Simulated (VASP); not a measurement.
# Si3N4 (P-1) in VASP: further runs, part 2 of 2

VASP 6.6.1.

**3. Single point, PBE**

The input, INCAR:

```
SYSTEM = Si3N4
PREC     = Accurate       ! precision mode
ENCUT    = 600            ! plane-wave cutoff, eV
EDIFF    = 1E-6           ! SCF threshold, eV
ISMEAR   = -1             ! smearing method
SIGMA    = 0.01           ! smearing width, eV
LREAL    = .False.        ! projectors in reciprocal space
LASPH    = .True.         ! aspherical terms in the spheres
NELM     = 120            ! most SCF steps
ALGO     = Normal         ! electronic algorithm
ISIF     = 2              ! what is computed and relaxed
LWAVE    = .False.        ! write WAVECAR
LCHARG   = .False.        ! write CHGCAR
GGA      = PE             ! functional
NBANDS   = 84             ! bands
GGA_COMPAT= .False.
```

The input, KPOINTS:

```
Automatic mesh
0
Gamma
  1 1 1
  0.25 0.25 0.25
```

The input, POSCAR:

```
Si3N4
1.0
    7.6633883300      0.0000000000      0.0000000000
   -3.8316941700      6.6366889800      0.0000000000
    0.0000000000      0.0000000000      5.8522780000
Si N
12 16
Direct
    0.2322653823      0.8259746528      0.3747473440
    0.4058923794      0.2317096944      0.1263524733
    0.8253894001      0.5932134239      0.1261013791
    0.1746105999      0.4067865761      0.3738986209
    0.5941076206      0.7682903056      0.3736475267
    0.7677346177      0.1740253472      0.1252526560
    0.2322653823      0.8259746528      0.8747473440
    0.4058923794      0.2317096944      0.6263524733
    0.8253894001      0.5932134239      0.6261013791
    0.1746105999      0.4067865761      0.8738986209
    0.5941076206      0.7682903056      0.8736475267
    0.7677346177      0.1740253472      0.6252526560
    0.3339298775      0.6672247687      0.3714449903
    0.6660701225      0.3327752313      0.1285550097
    0.9695678155      0.6690730697      0.3761778630
    0.2994900953      0.9703015574      0.1251369644
    0.6703706277      0.7000641563      0.1238317513
    0.3296293723      0.2999358437      0.3761682487
    0.0304321845      0.3309269303      0.1238221370
    0.7005099047      0.0296984426      0.3748630356
    0.3339298775      0.6672247687      0.8714449903
    0.6660701225      0.3327752313      0.6285550097
    0.9695678155      0.6690730697      0.8761778630
    0.2994900953      0.9703015574      0.6251369644
    0.6703706277      0.7000641563      0.6238317513
    0.3296293723      0.2999358437      0.8761682487
    0.0304321845      0.3309269303      0.6238221370
    0.7005099047      0.0296984426      0.8748630356
```

Potentials or basis: VASP PAW PBE potentials, release 64 (Si, N).

The run is started by

```console
> cat potpaw_PBE.64/Si/POTCAR potpaw_PBE.64/N/POTCAR > POTCAR
> mpirun -np 1 vasp_std > vasp.out
```

OUTCAR:

```text
SYSTEM = Si3N4
   PREC = Accurate
   ENCUT = 600
   EDIFF = 1E-6
   ISMEAR = -1
   LREAL = .False.
   LASPH = .True.
   NELM = 120
   ISIF = 2
   GGA = PE

 ion  position               nearest neighbor table
   1  0.232  0.826  0.375-  13 1.74  16 1.75  24 1.75  15 1.75   7 2.93   7 2.93   4 3.02   5 3.02
                             2 3.07   3 3.08   8 3.08   9 3.08
   2  0.406  0.232  0.126-  14 1.74  16 1.74  18 1.75  26 1.75   8 2.93   8 2.93   3 3.02   6 3.02
                             1 3.07   4 3.07   7 3.08  10 3.08
   3  0.825  0.593  0.126-  14 1.74  17 1.75  23 1.75  15 1.75   9 2.93   9 2.93   6 3.02   2 3.02
                             5 3.07   1 3.08  11 3.08   7 3.08
[... 736 lines left out ...]
  external PRESSURE =      -3.5278664 kB  Pullay stress =       0.0000000 kB

 VOLUME and BASIS-vectors are now :
 -----------------------------------------------------------------------------
  energy-cutoff  :      600.00
  volume of cell :      297.64
      direct lattice vectors                 reciprocal lattice vectors
     7.663388330  0.000000000  0.000000000     0.130490582  0.075338772  0.000000000
    -3.831694170  6.636688980  0.000000000     0.000000000  0.150677545  0.000000000
     0.000000000  0.000000000  5.852278000     0.000000000  0.000000000  0.170873632

 POSITION                                       TOTAL-FORCE (eV/Angst)
 -----------------------------------------------------------------------------------
     -1.38494      5.48174      2.19313        -0.088653     -0.103398      0.039480
      2.22267      1.53779      0.73945        -0.039756      0.092040     -0.024682
      4.05227      3.93697      0.73798         0.027965     -0.009129     -0.009088
     -0.22057      2.69972      2.18816        -0.027965      0.009129      0.009088
      1.60902      5.09890      2.18669         0.039756     -0.092040      0.024682
      5.21664      1.15495      0.73301         0.088653      0.103398     -0.039480
[... 20 lines left out ...]
     -1.03480      2.19626      3.65078        -0.090746     -0.094595      0.046714
      5.25448      0.19710      5.11994        -0.024224      0.089388      0.033794
 -----------------------------------------------------------------------------------
    total drift:                               -0.000000      0.000000     -0.000000

  FREE ENERGIE OF THE ION-ELECTRON SYSTEM (eV)
  ---------------------------------------------------
  free  energy   TOTEN  =      -229.3426256564 eV

  energy  without entropy=     -229.3426256564  energy(sigma->0) =     -229.34262566
```

OSZICAR:

```text
N       E                     dE             d eps       ncg     rms          rms(c)
DAV:   1     0.669184333698E+03    0.66918E+03   -0.68555E+04  1008   0.158E+03
DAV:   2    -0.201796117880E+03   -0.87098E+03   -0.83572E+03  1264   0.329E+02
DAV:   3    -0.260696832984E+03   -0.58901E+02   -0.58466E+02  1240   0.911E+01
DAV:   4    -0.261943524534E+03   -0.12467E+01   -0.12409E+01  1256   0.132E+01
DAV:   5    -0.261977073525E+03   -0.33549E-01   -0.33484E-01  1216   0.209E+00    0.407E+01
DAV:   6    -0.229486760946E+03    0.32490E+02   -0.12795E+02  1200   0.345E+01    0.179E+01
DAV:   7    -0.229429324083E+03    0.57437E-01   -0.60441E+00  1336   0.834E+00    0.866E+00
DAV:   8    -0.229338935128E+03    0.90389E-01   -0.35459E-01  1192   0.226E+00    0.291E+00
DAV:   9    -0.229337551518E+03    0.13836E-02   -0.70673E-02  1192   0.101E+00    0.446E-01
DAV:  10    -0.229341136857E+03   -0.35853E-02   -0.84847E-03  1200   0.301E-01    0.249E-01
DAV:  11    -0.229342515044E+03   -0.13782E-02   -0.19994E-03  1152   0.178E-01    0.464E-02
DAV:  12    -0.229342579702E+03   -0.64658E-04   -0.11850E-04  1296   0.391E-02    0.183E-02
DAV:  13    -0.229342618434E+03   -0.38731E-04   -0.36608E-05  1136   0.201E-02    0.780E-03
DAV:  14    -0.229342624328E+03   -0.58948E-05   -0.51147E-06  1112   0.787E-03    0.392E-03
DAV:  15    -0.229342625722E+03   -0.13937E-05   -0.34721E-06   984   0.648E-03    0.267E-03
DAV:  16    -0.229342625656E+03    0.65767E-07   -0.28950E-07   864   0.255E-03
   1 F= -.22934263E+03 E0= -.22934263E+03  d E =-.210096E-11
```

stdout:

```text
POSCAR found type information on POSCAR SiN
 POSCAR found :  2 types and      28 ions
 scaLAPACK will be used
 -----------------------------------------------------------------------------
|                                                                             |
|                                                                             |
|     You have a (more or less) 'large supercell' and for larger cells it     |
|     might be more efficient to use real-space projection operators.         |
|     Therefore, try LREAL= Auto in the INCAR file.                           |
|     Mind: For very accurate calculation, you might also keep the            |
|     reciprocal projection scheme (i.e. LREAL=.FALSE.).                      |
|                                                                             |
 -----------------------------------------------------------------------------

 LDA part: xc-table for (Slater+PW92), standard interpolation
 POSCAR, INCAR and KPOINTS ok, starting setup
 FFT: planning ... GRIDC
 FFT: planning ... GRID_SOFT
 FFT: planning ... GRID
 WAVECAR not read
 entering main loop
```

Run time: 9.5 min. Hardware: 1 thread of Intel Xeon 8259CL, shared host; peak memory 0.51 GiB.

What came out:

```
Free energy            : -229.3426 eV
Pressure               : -0.4 GPa
Largest force          : 0.142 eV/Å
Band gap on the k mesh : 5.31 eV
```

Forces on the atoms (eV/Å):
```
Si  -0.089 -0.103  0.039
Si  -0.040  0.092 -0.025
Si   0.028 -0.009 -0.009
Si  -0.028  0.009  0.009
Si   0.040 -0.092  0.025
Si   0.089  0.103 -0.039
Si  -0.089 -0.103  0.039
Si  -0.040  0.092 -0.025
Si   0.028 -0.009 -0.009
Si  -0.028  0.009  0.009
Si   0.040 -0.092  0.025
Si   0.089  0.103 -0.039
N   -0.031  0.000  0.090
N    0.031  0.000 -0.090
N    0.091  0.095 -0.047
N    0.024 -0.089 -0.034
N   -0.033  0.013  0.030
N    0.033 -0.013 -0.030
N   -0.091 -0.095  0.047
N   -0.024  0.089  0.034
N   -0.031  0.000  0.090
N    0.031  0.000 -0.090
N    0.091  0.095 -0.047
N    0.024 -0.089 -0.034
N   -0.033  0.013  0.030
N    0.033 -0.013 -0.030
N   -0.091 -0.095  0.047
N   -0.024  0.089  0.034
```

Levels at points of the mesh, in eV from the valence-band top:
| k point | band 61 | band 62 | band 63 | band 64 | band 65 | band 66 | band 67 | band 68 |
| --- | --- | --- | --- | --- | --- | --- | --- | --- |
| (0.25, 0.25, 0.25) | -0.54 | -0.29 | -0.22 | 0.00 | 5.34 | 5.65 | 5.74 | 5.98 |

Caveat: a shifted mesh leaves out Γ, where band edges can lie.
